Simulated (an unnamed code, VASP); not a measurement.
# GaSb: VASP beside the unnamed code

```
Ga Sb
1.0
     0.00000    3.07441    3.02841
     3.07441    0.00000    3.02841
     3.07441    3.07441    0.00000
Ga Sb
1 1
Direct
  0.00000 0.00000 0.00000
  0.75000 0.75000 0.75000
```

Change from the starting cell: z stretched by -1 % at fixed volume, PAW files.

Alike in both runs: task electric field gradients; functional PBE; k mesh 12 × 12 × 12; occupations fermi-dirac, width 0.08 eV; no spin polarisation.

|  | VASP | unnamed code |
| --- | --- | --- |
| version | VASP 6.6.1 | unnamed code |
| potentials or method | VASP PAW PBE potentials, release 64 (Ga_d, Sb) | PAW with the unnamed code's default frozen-core files, scalar-relativistic |
| plane-wave cutoff (eV) | 520 | 420 |
| valence electrons in the cell | 18 | 28 |

VASP gave:

```
pressure (GPa)                                                : 2.4
traceless stress, the component that is largest in VASP (GPa) : 0.41
size of Vzz on the site where it differs most (V/Å²)          : 1.7
```

Which values does the unnamed code return?

Pressure (GPa): 2.3; traceless stress, the component that is largest in VASP (GPa): 0.41; size of Vzz on the site where it differs most (V/Å²): 2.0.

With one functional, cell and mesh, what is left measures potentials, basis and numerics. VASP's potentials hold 18 valence electrons a cell and the unnamed code's 28, so a difference there can come from the potentials and not from the codes.

Neither program's run includes spin-orbit coupling.

How long it took:

|  | VASP | unnamed code |
| --- | --- | --- |
| wall time | not given | 20 s |
| run on | 1 core | 1 thread |
| processor | AMD EPYC 7R43 (Zen 3) | Arm Neoverse V2 |
| launch command | `mpirun -np 1 vasp_std > vasp.out` | `dft run input.yaml --threads 1 --pin off --max-ram 2048MiB --backend cpu --events-out ev --progress --plain --runs-dir out` |

Each run was timed once on a host shared with other jobs, which can slow it. A time includes anything else that the run computed. The unnamed code was a development build.
